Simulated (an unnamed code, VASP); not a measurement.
LiSb2: VASP beside the unnamed code

```
Li Sb
1.0
    -2.37945    3.78517    3.87111
     2.37945   -3.78517    3.87111
     2.37945    3.78517   -3.87111
Li Sb
1 2
Cartesian
  0.0000 3.7852 0.0000
  2.3795 0.0000 2.2794
  0.0000 3.7852 1.5917
```

Alike in both runs: task relaxation of cell and atoms; functional PBE; k mesh 4 × 4 × 4; occupations gaussian, width 0.1 eV; no spin polarisation.

|  | VASP | unnamed code |
| --- | --- | --- |
| version | VASP 6.6.1 | unnamed code |
| potentials or method | VASP PAW PBE potentials, release 64 (Li_sv, Sb), cutoff 600 eV | scalar-relativistic, plane waves, PAW |
| valence electrons in the cell | 13 | 33 |

```csv
,VASP,unnamed code,unnamed code less VASP
"gap on the k mesh at the Fermi level, each at its own relaxed structure (eV)",none,none,-
relaxed volume (Å³/atom),26.87,25.10,-1.768
relaxed length of the cell vector where the two differ most in proportion (Å),5.519,5.360,-0.1595
```

A gap of «none» marks a metal or a gap that the smearing closes. One of these differences is far larger than is usual between the two programs; its cause wasn't traced. VASP's potentials hold 13 valence electrons a cell and the unnamed code's 33, so a difference there can come from the potentials and not from the codes.

The k mesh is coarse, so the values compare programs but aren't converged. Neither program's run includes spin-orbit coupling. Noted on VASP's run: the cutoff is under 1.25 times that of the potentials, so the pressure is a little rough; the volume moved by over 15 %.

Time and hardware:

|  | VASP | unnamed code |
| --- | --- | --- |
| wall time | not given | 72 s |
| run on | 1 core | 1 thread |
| processor | Intel Xeon 8259CL | Arm Neoverse V1 |
| launch command | `mpirun -np 1 vasp_std > vasp.out` | `dft run input.yaml --threads 1 --pin off --max-ram 2560MiB --backend cpu --events-out ev --progress --plain --runs-dir out` |

Each run was timed once on a shared host, so it is rough. The unnamed code's time covers its whole relaxation, of 20 steps. The unnamed code was a development build.
